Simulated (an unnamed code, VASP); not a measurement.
## As in VASP and in the unnamed code

```
CELL_PARAMETERS angstrom
1.89481 -5.28712 -0.04662
1.85347 5.31838 0.03753
0.01034 -0.03572 4.03367
ATOMIC_POSITIONS crystal
As 0.14073 0.88470 0.04743
As 0.62319 0.40136 0.45647
As 0.90862 0.11032 0.95865
As 0.39163 0.62815 0.54927
```

Alike in both runs: functional PBEsol; dispersion D3(BJ); k mesh 6 × 6 × 4; occupations gaussian, width 0.1 eV; no spin polarisation.

The unnamed code relaxed the structure, and its values are those at the end. VASP's run is a single point on that final structure, the one shown.

```csv
,VASP,unnamed code
version,VASP 6.6.1,unnamed code
potentials or method,"VASP PAW PBE potentials, release 64 (As_d)","scalar-relativistic, plane waves, PAW"
plane-wave cutoff (eV),510,420
valence electrons in the cell,60,60
```

```csv
,VASP,unnamed code,unnamed code less VASP
gap on the k mesh at the Fermi level (eV),0.43,0.43,+0.001
least direct gap on the mesh (eV),0.58,0.59,+0.003
pressure (GPa),0.1,0.0,-0.09
rms of the force components (eV/Å),0.021,0.019,-0.0024
```

VASP's potentials were made for PBE, not for PBEsol.

Run times:

- unnamed code: 77 s of wall time on 4 threads of an Intel Xeon at 2.7 GHz, started by `dft run input.yaml --threads 4 --pin off --max-ram 10240MiB --backend cpu --events-out ev --progress --plain --runs-dir out`.

Each time is that of a single run on a shared host, so it is rough. The unnamed code's time covers its whole relaxation, of 13 steps. The unnamed code was a development build.
